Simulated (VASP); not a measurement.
# WC (P-6m2) in VASP: single point with r2SCAN

Aim: the single point of WC with r2SCAN.

Everything below comes from runs of VASP 6.6.1. Logs are shortened: lines on timing, memory, paths and dates and some standing lists are left out, and cuts for length are marked.

**1. The cell of the first run**

It takes space group P-6m2 (No. 187, hexagonal). The conventional cell has a = 2.922 Å, b = 2.922 Å, c = 2.853 Å, α = 90.00°, β = 90.00°, γ = 120.00°. Within 3.0 Å of W (site symmetry -6m2) lie 6 C at 2.21 Å and 8 W at 2.85 to 2.92 Å. Within 3.0 Å of C (site symmetry -6m2) lie 6 W at 2.21 Å and 8 C at 2.85 to 2.92 Å.

**2. Single point, r2SCAN**

Contents of POSCAR:

```
WC
1.0
    2.9215704000      0.0000000000      0.0000000000
   -1.4607852000      2.5301567500      0.0000000000
    0.0000000000      0.0000000000      2.8531488400
W C
1 1
Direct
    0.0000000000      0.0000000000      0.0000000000
    0.6666700000      0.3333300000      0.5000000000
```

Contents of INCAR.step1:

```
PREC = Accurate ; ENCUT = 1430
ISMEAR = -1 ; SIGMA = 0.0357
LREAL = F ; LASPH = T
NELM = 120 ; NBANDS = 16
GGA = PE ; ALGO = Normal
EDIFF = 1E-5 ; LWAVE = T
LCHARG = F ; GGA_COMPAT = F
```

Contents of INCAR.step2:

```
PREC = Accurate ; ENCUT = 1430
EDIFF = 1E-6 ; ISMEAR = -1
SIGMA = 0.0357 ; LREAL = F
LASPH = T ; NELM = 120
ALGO = Normal ; ISIF = 2
LWAVE = F ; LCHARG = F
METAGGA = R2SCAN ; LMIXTAU = T
NBANDS = 16 ; ISTART = 1
GGA_COMPAT = F
```

Contents of KPOINTS:

```
regular mesh
0
Gamma
  13 13 12
```

Potentials or basis: VASP PAW PBE potentials, release 64 (W_sv, C_h).

Run with:

```console
$ cat potpaw_PBE.64/W_sv/POTCAR potpaw_PBE.64/C_h/POTCAR > POTCAR
$ cp INCAR.step1 INCAR
$ mpirun -np 1 vasp_std > vasp.out
$ cp INCAR.step2 INCAR
$ mpirun -np 1 vasp_std > vasp.out
```

OUTCAR:

```text
PREC = Accurate
   ENCUT = 1430
   EDIFF = 1E-6
   ISMEAR = -1
   LREAL = F
   LASPH = T
   NELM = 120
   ISIF = 2
   METAGGA = R2SCAN
   ISTART = 1

 ion  position               nearest neighbor table
   1  0.000  0.000  0.000-   2 2.21   2 2.21   2 2.21   2 2.21   2 2.21   2 2.21
   2  0.667  0.333  0.500-   1 2.21   1 2.21   1 2.21   1 2.21   1 2.21   1 2.21

  LATTYP: Found a hexagonal cell.
 ALAT       =     2.9215704000
 C/A-ratio  =     0.9765805541

  Lattice vectors:

 A1 = (   2.9215704000,   0.0000000000,   0.0000000000)
 A2 = (  -1.4607852000,   2.5301567500,   0.0000000000)
 A3 = (   0.0000000000,   0.0000000000,   2.8531488400)

Analysis of symmetry for initial positions (statically):
=====================================================================
 Subroutine PRICEL returns:
 Original cell was already a primitive cell.

 Routine SETGRP: Setting up the symmetry group for a
 hexagonal supercell.

 Subroutine GETGRP returns: Found  4 space group operations
 (whereof  4 operations were pure point group operations)
 out of a pool of 24 trial point group operations.

The static configuration has the point symmetry C_2v.

Analysis of symmetry for dynamics (positions and initial velocities):
=====================================================================
 Subroutine PRICEL returns:
 Original cell was already a primitive cell.

 Routine SETGRP: Setting up the symmetry group for a
 hexagonal supercell.

 Subroutine GETGRP returns: Found  4 space group operations
 (whereof  4 operations were pure point group operations)
 out of a pool of 24 trial point group operations.

The dynamic configuration has the point symmetry C_2v.

 Subroutine INISYM returns: Found  4 space group operations
 (whereof  4 operations are pure point group operations),
 and found     1 'primitive' translations

----------------------------------------------------------------------------------------

                                     Primitive cell

  volume of cell :      21.0906

  direct lattice vectors                    reciprocal lattice vectors
     2.921570400  0.000000000  0.000000000     0.342281672  0.197616215  0.000000000
    -1.460785200  2.530156750  0.000000000     0.000000000  0.395232430  0.000000000
     0.000000000  0.000000000  2.853148840     0.000000000  0.000000000  0.350489952

  length of vectors
     2.921570400  2.921572621  2.853148840     0.395232730  0.395232430  0.350489952

  position of ions in fractional coordinates (direct lattice)
     0.000000000  0.000000000  0.000000000
     0.666670000  0.333330000  0.500000000

  ion indices of the primitive-cell ions
   primitive index   ion index
                 1           1
                 2           2

----------------------------------------------------------------------------------------

 KPOINTS: regular mesh

Automatic generation of k-mesh.
 Grid dimensions read from file:
 generate k-points for:   13   13   12

 Generating k-lattice:

  Cartesian coordinates                     Fractional coordinates (reciprocal lattice)
     0.026329359  0.015201247  0.000000000     0.076923077  0.000000000  0.000000000
     0.000000000  0.030402495  0.000000000     0.000000000  0.076923077  0.000000000
     0.000000000  0.000000000  0.029207496     0.000000000  0.000000000  0.083333333

  Length of vectors
     0.030402518  0.030402495  0.029207496

  Shift w.r.t. Gamma in fractional coordinates (k-lattice)
     0.000000000  0.000000000  0.000000000

 Subroutine IBZKPT returns following result:
 ===========================================

 Found    343 irreducible k-points:

 Following reciprocal coordinates:
            Coordinates               Weight
  0.000000  0.000000  0.000000      1.000000
  0.076923  0.000000  0.000000      4.000000
 -0.076923  0.076923  0.000000      2.000000
  0.153846  0.000000  0.000000      4.000000
 -0.153846  0.153846  0.000000      2.000000
  0.230769  0.000000  0.000000      4.000000
[... 16 lines left out ...]
 -0.076923  0.384615  0.000000      4.000000
 -0.384615  0.307692  0.000000      4.000000
 [... further k-points ...]
   k-points           NKPTS =    343   k-points in BZ     NKDIM =    343   number of bands    NBANDS=     16
   number of dos      NEDOS =    301   number of ions     NIONS =      2
   total plane-waves  NPLWV =  46656
   dimension x,y,z NGX =    36 NGY =   36 NGZ =   36
   dimension x,y,z NGXF=    72 NGYF=   72 NGZF=   72
   ions per type =               1   1
   NGX,Y,Z   is equivalent  to a cutoff of  20.49, 20.49, 20.98 a.u.
   NGXF,Y,Z  is equivalent  to a cutoff of  40.97, 40.97, 41.95 a.u.
 SYSTEM =  unknown system
   PREC   = accura    normal or accurate (medium, high low for compatibility)
   ISTART =      1    job   : 0-new  1-cont  2-samecut
   ICHARG =      0    charge: 1-file 2-atom 10-const
   ISPIN  =      1    spin polarized calculation?
   LNONCOLLINEAR =      F non collinear calculations
   LSORBIT =      F    spin-orbit coupling
   LASPH  =      T    aspherical Exc in radial PAW
   ENCUT  = 1430.0 eV 105.10 Ry   10.25 a.u.   9.01  9.01  8.80*2*pi/ulx,y,z
   NELM   =    120;   NELMIN=  2; NELMDL=  0     # of ELM steps
   EDIFF  = 0.1E-05   stopping-criterion for ELM
   LREAL  =      F    real-space projection
   EDIFFG = 0.1E-04   stopping-criterion for IOM
   NSW    =      0    number of steps for IOM
   IBRION =     -1    ionic relax: 0-MD 1-quasi-New 2-CG
   NFREE  =      0    steps in history (QN), initial steepest desc. (CG)
   ISIF   =      2    stress and relaxation
   ISYM   =      2    0-nonsym 1-usesym 2-fastsym
   POTIM  = 0.5000    time-step for ionic-motion
   TEBEG  =    0.0;   TEEND  =   0.0 temperature during run
   PSTRESS=    0.0 pullay stress
   NELECT =      18.0000    total number of electrons
   NUPDOWN=      -1.0000    fix difference up-down
   EMIN   =  10.00;   EMAX   =-10.00  energy-range for DOS
   EFERMI =   0.00;   METHOD = LEGACY
   ISMEAR =    -1;   SIGMA  =   0.04  broadening in eV -4-tet -1-fermi 0-gaus
   EFERMI_NEDOS =   21; number of points for ismear=-14 and -15
   IALGO  =     38    algorithm
   IMIX   =      4    mixing-type and parameters
     AMIX     =   0.40;   BMIX     =  1.00
     AMIX_MAG =   1.60;   BMIX_MAG =  1.00
  volume/ion in A,a.u.               =      10.55        71.16
  Fermi-wavevector in a.u.,A,eV,Ry     =   1.552874  2.934507 32.809336  2.411418
  Thomas-Fermi vector in A             =   2.657186
   LORBIT       =      0    0 simple, 1 ext, 2 COOP (PROOUT), +10 PAW based schemes
   METAGGA = R2SCAN    functional components
   LHFCALC =     F    Hartree Fock is set to
   AEXX    =    0.0000 exact exchange contribution
   IVDW    =     0    specifies the selected vdW correction
   LEPSILON=     F    determine dielectric tensor
   LRPA    =     F    only Hartree local field effects (RPA)
 non-spin polarized calculation
  energy-cutoff  :     1430.00
  volume of cell :       21.09
 maximum number of plane-waves:      2618
   NGX = 17   NGY = 17   NGZ = 17

 number of electron      18.0000000 magnetization

 Free energy of the ion-electron system (eV)
  ---------------------------------------------------
  ext. energy  EPLUGINS =         0.00000000
  ---------------------------------------------------
  free energy    TOTEN  =       -61.62379118 eV

  energy without entropy =      -61.62239311  energy(sigma->0) =      -61.62309214

 E-fermi :  11.0587     XC(G=0): -14.8710

 val. band max:       11.0304645947   @ k =   0.0000   0.0000   0.3333
 cond. band min:      11.0798144058   @ k =   0.0769   0.0000   0.3333
 fundamental gap:      0.0493498111
 Fermi energy:        11.0587475842

 k-point     1 :       0.0000    0.0000    0.0000
  band No.  band energies     occupation
      1     -64.9258      2.00000
      2     -28.2324      2.00000
      3     -28.1312      2.00000
      4     -28.1312      2.00000
      5      -4.0519      2.00000
      6       6.6624      2.00000
[... 8 lines left out ...]
     15      26.1520      0.00000
     16      28.5027      0.00000

 k-point     2 :       0.0769    0.0000    0.0000
  band No.  band energies     occupation
      1     -64.9223      2.00000
      2     -28.2260      2.00000
      3     -28.1806      2.00000
      4     -28.1424      2.00000
      5      -3.8953      2.00000
      6       6.7153      2.00000
[... 8 lines left out ...]
     15      25.8299      0.00000
     16      28.8429      0.00000

 k-point     3 :      -0.0769    0.0769    0.0000
  band No.  band energies     occupation
      1     -64.9223      2.00000
      2     -28.2260      2.00000
      3     -28.1806      2.00000
      4     -28.1424      2.00000
      5      -3.8953      2.00000
      6       6.7153      2.00000
[... 8 lines left out ...]
     15      25.8300      0.00000
     16      28.8427      0.00000

 k-point     4 :       0.1538    0.0000    0.0000
  band No.  band energies     occupation
      1     -64.9126      2.00000
      2     -28.3154      2.00000
      3     -28.2085      2.00000
      4     -28.1730      2.00000
      5      -3.4486      2.00000
      6       6.4016      2.00000
[... 8 lines left out ...]
     15      25.4998      0.00000
     16      29.7890      0.00000
[... 324 lines left out ...]
 k-point    22 :       0.3077    0.0769    0.0000
  band No.  band energies     occupation
      1     -64.8768      2.00000
      2     -28.7744      2.00000
      3     -28.3069      2.00000
      4     -28.1427      2.00000
      5      -1.5151      2.00000
      6       4.4975      2.00000
[... 8 lines left out ...]
     15      26.8285      0.00000
     16      28.3284      0.00000

 k-point    23 :      -0.0769    0.3846    0.0000
  band No.  band energies     occupation
      1     -64.8768      2.00000
      2     -28.7744      2.00000
      3     -28.3069      2.00000
      4     -28.1427      2.00000
      5      -1.5151      2.00000
      6       4.4975      2.00000
[... 8 lines left out ...]
     15      26.8286      0.00000
     16      28.3284      0.00000

 k-point    24 :      -0.3846    0.3077    0.0000
  band No.  band energies     occupation
      1     -64.8768      2.00000
      2     -28.7744      2.00000
      3     -28.3069      2.00000
      4     -28.1427      2.00000
      5      -1.5150      2.00000
      6       4.4975      2.00000
[... 8 lines left out ...]
     15      26.8287      0.00000
     16      28.3284      0.00000

 [... further k-points ...]
[... 5 lines left out ...]
  --------------------------------------------------------------------------------------
  -------------------------------------------------------------------------------------
  Total       -0.3103107     -0.3105089     -0.6618836     -0.0001711      0.0000000      0.0000000
  in kB      -23.5732339    -23.5882899    -50.2810118     -0.0129974      0.0000000      0.0000000
  external PRESSURE =     -32.4808452 kB  Pullay stress =       0.0000000 kB

 VOLUME and BASIS-vectors are now :
 -----------------------------------------------------------------------------
  energy-cutoff  :     1430.00
  volume of cell :       21.09
      direct lattice vectors                 reciprocal lattice vectors
     2.921570400  0.000000000  0.000000000     0.342281672  0.197616215  0.000000000
    -1.460785200  2.530156750  0.000000000     0.000000000  0.395232430  0.000000000
     0.000000000  0.000000000  2.853148840     0.000000000  0.000000000  0.350489952

 POSITION                                       TOTAL-FORCE (eV/Angst)
 -----------------------------------------------------------------------------------
      0.00000      0.00000      0.00000         0.000220     -0.000127      0.000000
      1.46080      0.84338      1.42657        -0.000220      0.000127      0.000000
 -----------------------------------------------------------------------------------
    total drift:                                0.000006      0.000004      0.000000

  FREE ENERGIE OF THE ION-ELECTRON SYSTEM (eV)
  ---------------------------------------------------
  free  energy   TOTEN  =       -61.6237911773 eV

  energy  without entropy=      -61.6223931058  energy(sigma->0) =      -61.62309214
```

Run time: 7.8 min. Hardware: 1 thread of Intel Xeon 6975P-C (Granite Rapids), shared host; peak memory 0.62 GiB.

Results:

- Free energy: -61.6238 eV
- Pressure: -3.2 GPa
- Band gap on the k mesh: zero (bands 9 and 10 overlap by 1.31 eV)

Caveat: the cell stands under tension; the PAW data sets were made with another functional, which shifts forces and pressure a little; spin-orbit coupling is left out, which moves the levels of the heavy elements.

The gap in the log of VASP goes by the Fermi energy; the results here count the filled bands.